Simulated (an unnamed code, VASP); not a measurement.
# One calculation of SbSeBr3, two programs

Contents of INCAR:

```
  PREC = Accurate
  ENCUT = 600
  EDIFF = 1E-7
  ISMEAR = 0
  SIGMA = 0.1
  LREAL = F
  LASPH = T
  NELM = 60
  ALGO = Normal
  ISIF = 3
  LWAVE = F
  LCHARG = F
  GGA = PE
  IBRION = 2
  NSW = 90
  EDIFFG = -0.04
```

KPOINTS

```
regular mesh
0
Gamma
  6 6 2
```

File POSCAR:

```
SbSeBr3
1.0
    4.7817909400      0.0000000000      0.0000000000
   -2.3908954700      4.1411524300      0.0000000000
    0.0000000000      0.0000000000      9.3813805900
Sb Se Br
1 1 3
Direct
    0.0000000000      0.0000000000      0.0000000000
    0.3333333300      0.6666666700      0.0000000000
    0.0000000000      0.0000000000      0.5000000000
    0.6666666700      0.3333333300      0.5000000000
    0.3333333300      0.6666666700      0.5000000000
```

Input for the unnamed code:

```yaml
crystal:
  lattice:
    - [4.78179094, 0.0, 0.0]
    - [-2.39089547, 4.14115243, 0.0]
    - [0.0, 0.0, 9.38138059]
  atoms:
    - { symbol: Sb, position: [0.0, 0.0, 0.0] }
    - { symbol: Se, position: [0.33333333, 0.66666667, 0.0] }
    - { symbol: Br, position: [0.0, 0.0, 0.5] }
    - { symbol: Br, position: [0.66666667, 0.33333333, 0.5] }
    - { symbol: Br, position: [0.33333333, 0.66666667, 0.5] }
basis:
  ecutwfc: 420
kpoints:
  mp_grid: { grid: [6, 6, 2] }
hamiltonian:
  xc: pbe
scf:
  occupations: { method: gaussian, width: 0.1 }
  lower_state_search: "off"
output:
  forces: true
  stress: true
  eigenvalues: true
relax:
  adjacent_minimum: "off"
  f_tol: 0.04
  max_steps: 70
  cell: { stress_tol: 0.4 }
```

Alike in both runs: task relaxation of cell and atoms; functional PBE; k mesh 6 × 6 × 2; occupations gaussian, width 0.1 eV; no spin polarisation.

|  | VASP | unnamed code |
| --- | --- | --- |
| version | VASP 6.6.1 | unnamed code |
| potentials or method | VASP PAW PBE potentials, release 64 (Sb, Se, Br) | scalar-relativistic, plane waves, PAW |
| plane-wave cutoff (eV) | 600 | 420 |
| valence electrons in the cell | 32 | 52 |

|  | VASP | unnamed code | unnamed code less VASP |
| --- | --- | --- | --- |
| gap on the k mesh at the Fermi level, each at its own relaxed structure (eV) | none | none | - |
| relaxed volume (Å³/atom) | 29.78 | 31.78 | +2.001 |
| relaxed length of the cell vector where the two differ most in proportion (Å) | 5.799 | 7.050 | +1.2506 |

A gap of «none» marks a metal or a gap that the smearing closes. One of these differences is far larger than is usual between the two programs; its cause wasn't traced. VASP's potentials hold 32 valence electrons a cell and the unnamed code's 52, so a difference there can come from the potentials and not from the codes.

Spin-orbit coupling is off throughout. Noted on VASP's run: the volume moved by over 15 %.

Cost of the runs:

|  | unnamed code | VASP |
| --- | --- | --- |
| wall time | 67 s | not given |
| run on | 1 thread | 1 core |
| processor | Arm Neoverse V2 | virtual AMD Turin |
| launch command | `dft run input.yaml --threads 1 --pin off --max-ram 2560MiB --backend cpu --events-out ev --progress --plain --runs-dir out` | `mpirun -np 1 vasp_std > vasp.out` |

Each time is that of a single run on a host shared with other jobs, which can slow it. The unnamed code's time covers its whole relaxation, of 10 steps. The unnamed code was a development build. These times show the scale of the cost.
